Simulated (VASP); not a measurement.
## HfO2: single point with PBE

The system is HfO2.

```xyz
24
Lattice="-0.8929 5.2125 5.2776 4.2687 0.0000 5.2726 5.1616 5.2125 -0.0050" Properties=species:S:1:pos:R:3 pbc="T T T"
Hf    0.7908    2.3827    3.7371
Hf    5.0595    7.5952    9.0097
Hf    8.1931    4.9890    4.1692
Hf    3.0315    4.9890    4.1743
Hf    3.4779    2.8298    1.5355
Hf    7.7466    8.0423    6.8080
Hf    5.5060    5.4360    6.3709
Hf    0.3443    5.4360    6.3759
O     6.6080    3.8718    5.1471
O     1.4464    3.8718    5.1522
O     2.3759    1.2655    2.7592
O     6.6446    6.4780    8.0317
O     7.0911    6.5532    5.3929
O     1.9294    6.5532    5.3980
O     1.8928    3.9469    2.5134
O     6.1615    9.1594    7.7859
O     0.0355    1.7132    1.8384
O     4.3043    6.9257    7.1110
O     4.6796    4.3194    0.7954
O     3.7867    4.3194    6.0729
O     4.2332    3.4993    3.4341
O     8.5019    8.7118    8.7067
O     4.7507    6.1055    4.4722
O     3.8578    6.1055    9.7498
```

```yaml
Program: VASP 6.6.1
Task: single point
Functional: PBE
Potentials_or_basis: VASP PAW PBE potentials, release 64 (Hf_pv, O)
Cutoff: 600 eV
k_mesh: 1 × 1 × 1, shifted
Occupations: fermi-dirac, width 0.01 eV
Spin: no spin polarisation
Dipole_correction: no
Further_INCAR_settings: ALGO = Normal; EDIFF = 1e-06; NBANDS = 106
```

* Pressure: -3.1 GPa
* Largest force: 0.221 eV/Å

Forces in eV/Å, atoms in the order of the input:
```
Hf  -0.021 -0.071  0.107
Hf  -0.021 -0.071  0.107
Hf   0.021 -0.071 -0.107
Hf   0.021 -0.071 -0.107
Hf   0.021  0.071 -0.107
Hf   0.021  0.071 -0.107
Hf  -0.021  0.071  0.107
Hf  -0.021  0.071  0.107
O    0.141  0.010 -0.114
O    0.141  0.010 -0.114
O   -0.141  0.010  0.114
O   -0.141  0.010  0.114
O   -0.141 -0.010  0.114
O   -0.141 -0.010  0.114
O    0.141 -0.010 -0.114
O    0.141 -0.010 -0.114
O    0.044  0.110 -0.186
O    0.044  0.110 -0.186
O   -0.044  0.110  0.186
O   -0.044  0.110  0.186
O   -0.044 -0.110  0.186
O   -0.044 -0.110  0.186
O    0.044 -0.110 -0.186
O    0.044 -0.110 -0.186
```

Stress tensor (GPa, compression positive):
```
-3.25  0.00 -0.38
 0.00 -2.89  0.00
-0.38  0.00 -3.26
```

Levels at points of the mesh, in eV from the Fermi level:
```
           k point  band 86  band 87  band 88  band 89  band 90  band 91
(0.25, 0.25, 0.25)    -0.87    -0.81    -0.36     4.06     4.23     4.32
```

Run time: 100 s on 1 thread of AMD EPYC (Zen 3) (shared host), peak memory 0.42 GiB.

Caveat: the k points lie up to 1.11 Å⁻¹ apart, too coarse for converged energies, forces and pressures; spin-orbit coupling is left out, which moves the levels of the heavy elements.
